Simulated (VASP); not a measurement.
Write the native input for VASP 6.6.1 that does the following.

```yaml
Task: single point
Functional: r2SCAN
Potentials_or_basis: VASP PAW PBE potentials, release 64 (Ga_d, N)
Cutoff: 520 eV
k_mesh: 10 × 10 × 3
Occupations: gaussian, width 0.05 eV
Spin: no spin polarisation
Dipole_correction: no
Further_INCAR_settings: ALGO = Normal; EDIFF = 1e-07; NBANDS = 46
```

Crystal: GaN.

```
Ga N
1.0
    -3.18000    0.00000    0.00000
    -1.59000   -2.75396    0.00000
    -1.19250   -0.68849   10.33200
Ga N
4 4
Direct
  0.10677 0.10677 0.90625
  0.23177 0.23177 0.40625
  0.62760 0.62760 0.15625
  0.50260 0.50260 0.65625
  0.30990 0.30990 0.09375
  0.18490 0.18490 0.59375
  0.58073 0.58073 0.34375
  0.45573 0.45573 0.84375
```

This cell differs from its parent crystal: the part above a cut slid along it.

These files were run (other wordings do the same):

POSCAR

```
GaN
1.0
   -3.1799996605      0.0000000000      0.0000000000
   -1.5899998302     -2.7539604900      0.0000000000
   -1.1924998727     -0.6884901225     10.3320000000
Ga N
4 4
Direct
    0.1067708333      0.1067708333      0.9062500000
    0.2317708333      0.2317708333      0.4062500000
    0.6276041667      0.6276041667      0.1562500000
    0.5026041667      0.5026041667      0.6562500000
    0.3098958333      0.3098958333      0.0937500000
    0.1848958333      0.1848958333      0.5937500000
    0.5807291667      0.5807291667      0.3437500000
    0.4557291667      0.4557291667      0.8437500000
```

INCAR.step1

```
SYSTEM = GaN
PREC = Accurate
ENCUT = 520
ISMEAR = 0
SIGMA = 0.05
LREAL = .FALSE.
LASPH = .TRUE.
NELM = 80
NBANDS = 46
GGA = PE
ALGO = Normal
EDIFF = 1E-4
LWAVE = .TRUE.
LCHARG = .FALSE.
```

INCAR.step2

```
SYSTEM = GaN
PREC = Accurate
ENCUT = 520
EDIFF = 1E-7
ISMEAR = 0
SIGMA = 0.05
LREAL = .FALSE.
LASPH = .TRUE.
NELM = 80
ALGO = Normal
ISIF = 2
LWAVE = .FALSE.
LCHARG = .FALSE.
METAGGA = R2SCAN
LMIXTAU = .TRUE.
NBANDS = 46
ISTART = 1
```

KPOINTS

```
regular mesh
0
G
  10 10 3
  0 0 0
```

Potentials or basis: VASP PAW PBE potentials, release 64 (Ga_d, N).

The run is started by

```console
$ cat potpaw_PBE.64/Ga_d/POTCAR potpaw_PBE.64/N/POTCAR > POTCAR
$ cp INCAR.step1 INCAR
$ mpirun -np 1 vasp_std > vasp.out
$ cp INCAR.step2 INCAR
$ mpirun -np 1 vasp_std > vasp.out
```

Results of the run:

```json
{
 "Pressure": "1.3 GPa",
 "Largest force": "1.511 eV/Å",
 "Band gap on the k mesh": "1.32 eV"
}
```

Caveat: the cell differs from its parent crystal (the part above a cut slid along it); the stress differs along the axes, from -3 to 8 GPa; the PAW data sets were made with another functional, which shifts forces and pressure a little.

Wall time 20 min on 1 thread of Intel Xeon 8259CL, on a shared host, peak memory 0.4 GiB.
